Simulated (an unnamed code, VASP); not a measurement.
Two plane-wave programs on Mo

```xyz
4
Lattice="3.2892 0.0000 0.0000 0.0000 3.2892 0.0000 0.0000 0.0000 25.7308" Properties=species:S:1:pos:R:3 pbc="T T T"
Mo    0.0000    0.0000   14.9906
Mo    1.6446    1.6446   16.2625
Mo    3.2892    0.0000   17.9981
Mo    1.6446    1.6446   19.2123
```

Alike in both runs: task single point; functional PBE; dispersion D3(BJ); k mesh 10 × 10 × 1; occupations methfessel-paxton of order 1, width 0.1 eV; no spin polarisation.

|  | VASP | unnamed code |
| --- | --- | --- |
| version | VASP 6.6.1 | unnamed code |
| potentials or method | VASP PAW PBE potentials, release 64 (Mo_sv) | scalar-relativistic, plane waves, PAW |
| plane-wave cutoff (eV) | 400 | 420 |
| valence electrons in the cell | 56 | 56 |

The unnamed code gave:

| Quantity | Value |
| --- | --- |
| gap on the k mesh at the Fermi level (eV) | none |
| rms of the force components (eV/Å) | 0.298 |

Task: What did VASP give for the same quantities?

Result: gap on the k mesh at the Fermi level (eV): none; rms of the force components (eV/Å): 0.286.

Atom by atom the forces differ by 0.016 eV/Å (rms over components). A gap of «none» marks a metal or a gap that the smearing closes. The unnamed code's warnings: xc potential rough in thin density.

Time and hardware:

- unnamed code: 9.7 s of wall time on 4 threads of an Intel Xeon Platinum 8488C (Sapphire Rapids), started by `dft run input.yaml --threads 4 --pin off --max-ram 10240MiB --backend cpu --events-out ev --progress --plain --runs-dir out`.

Each run was timed once on a host shared with other jobs, which can slow it. A run may also have computed things that aren't shown. The unnamed code was a development build.
